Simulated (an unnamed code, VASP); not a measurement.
**One calculation of TiAl, two programs**

```
CELL_PARAMETERS angstrom
3.12409 0.00000 0.00000
0.00000 3.21000 0.00000
0.00000 0.00000 3.12409
ATOMIC_POSITIONS crystal
Ti 0.00000 0.00000 0.00000
Al 0.50000 0.50000 0.50000
```

Change from the starting cell: normal strain along x +0.0000, normal strain along y +0.0275.

Alike in both runs: task single point; functional LDA; k mesh 14 × 14 × 14; occupations gaussian, width 0.15 eV; no spin polarisation.

|  | VASP | unnamed code |
| --- | --- | --- |
| version | VASP 6.6.1 | unnamed code |
| potentials or method | VASP PAW LDA potentials, release 64 (Ti_sv, Al), cutoff 520 eV | scalar-relativistic, plane waves, PAW |
| valence electrons in the cell | 15 | 15 |

The unnamed code gave:

```
gap on the k mesh at the Fermi level (eV)                     : none
pressure (GPa)                                                : -3.2
traceless stress, the component that is largest in VASP (GPa) : 1.45
```

Question: What did VASP give for the same quantities?

Answer: gap on the k mesh at the Fermi level (eV): none; pressure (GPa): -3.0; traceless stress, the component that is largest in VASP (GPa): 1.46.

LDA's correlation is that of Perdew and Zunger in VASP and of Perdew and Wang (1992) in the unnamed code. A gap of «none» marks a metal or a gap that the smearing closes.

How long it took:

|  | VASP | unnamed code |
| --- | --- | --- |
| wall time | not given | 2.7 s |
| run on | 1 core | 1 thread |
| processor | Intel Xeon 6975P-C (Granite Rapids) | AMD EPYC 9R45 (Zen 5) |
| launch command | `mpirun -np 1 vasp_std > vasp.out` | `dft run input.yaml --threads 1 --pin off --max-ram 2048MiB --backend cpu --events-out ev --progress --plain --runs-dir out` |

Each run was timed once on a shared host, so it is rough. A time includes anything else that the run computed. The unnamed code was a development build. These times show the scale of the cost.
